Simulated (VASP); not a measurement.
Set up this calculation in VASP 6.6.1, as the native input.

```
Task                   : single point
Functional             : r2SCAN
Potentials or basis    : VASP PAW PBE potentials, release 64 (Au)
Cutoff                 : 550 eV
k mesh                 : 7 × 7 × 7
Occupations            : fermi-dirac, width 0.0994 eV
Spin                   : no spin polarisation
Dipole correction      : no
Further INCAR settings : ALGO = Normal; EDIFF = 1e-06; NBANDS = 12
```

The system is Au.

```
Au
1.0
     0.00000    2.06052    2.06052
     2.06052    0.00000    2.06052
     2.06052    2.06052    0.00000
Au
1
Direct
  0.00000 0.00000 0.00000
```

One way to write it, as run:

POSCAR

```
Au
1.0
    0.0000000000      2.0605246733      2.0605246733
    2.0605246733      0.0000000000      2.0605246733
    2.0605246733      2.0605246733      0.0000000000
Au
1
Direct
    0.0000000000      0.0000000000      0.0000000000
```

INCAR.step1

```
PREC     = Accurate       # precision mode
ENCUT    = 550            # plane-wave cutoff, eV
ISMEAR   = -1             # smearing method
SIGMA    = 0.0994         # smearing width, eV
LREAL    = False          # projectors in reciprocal space
LASPH    = True           # aspherical terms in the spheres
NELM     = 120            # most SCF steps
NBANDS   = 12             # bands
GGA      = PE             # functional
ALGO     = Normal         # electronic algorithm
EDIFF    = 1E-5           # SCF threshold, eV
LWAVE    = True           # write WAVECAR
LCHARG   = False          # write CHGCAR
GGA_COMPAT= False
```

INCAR.step2

```
PREC     = Accurate       # precision mode
ENCUT    = 550            # plane-wave cutoff, eV
EDIFF    = 1E-6           # SCF threshold, eV
ISMEAR   = -1             # smearing method
SIGMA    = 0.0994         # smearing width, eV
LREAL    = False          # projectors in reciprocal space
LASPH    = True           # aspherical terms in the spheres
NELM     = 120            # most SCF steps
ALGO     = Normal         # electronic algorithm
ISIF     = 2              # what is computed and relaxed
LWAVE    = False          # write WAVECAR
LCHARG   = False          # write CHGCAR
METAGGA  = R2SCAN         # meta-GGA
LMIXTAU  = True         
NBANDS   = 12             # bands
ISTART   = 1            
GGA_COMPAT= False
```

KPOINTS

```
regular mesh
0
Gamma
  7 7 7
```

Potentials or basis: VASP PAW PBE potentials, release 64 (Au).

Launch:

```bash
$ cat potpaw_PBE.64/Au/POTCAR > POTCAR
$ cp INCAR.step1 INCAR
$ mpirun -np 1 vasp_std > vasp.out
$ cp INCAR.step2 INCAR
$ mpirun -np 1 vasp_std > vasp.out
```

Results of the run:

The pressure is 0.3 GPa. The band gap on the k mesh is zero (an odd number of electrons rules out a gap without spin polarisation).

Caveat: the k points lie up to 0.38 Å⁻¹ apart, too coarse for converged energies and pressures of a metal; the PAW data sets were made with another functional, which shifts forces and pressure a little; spin-orbit coupling is left out, which moves the levels of the heavy elements.

Run time: 27 s on 1 thread of Intel Xeon 8481C (shared host), peak memory 0.15 GiB.
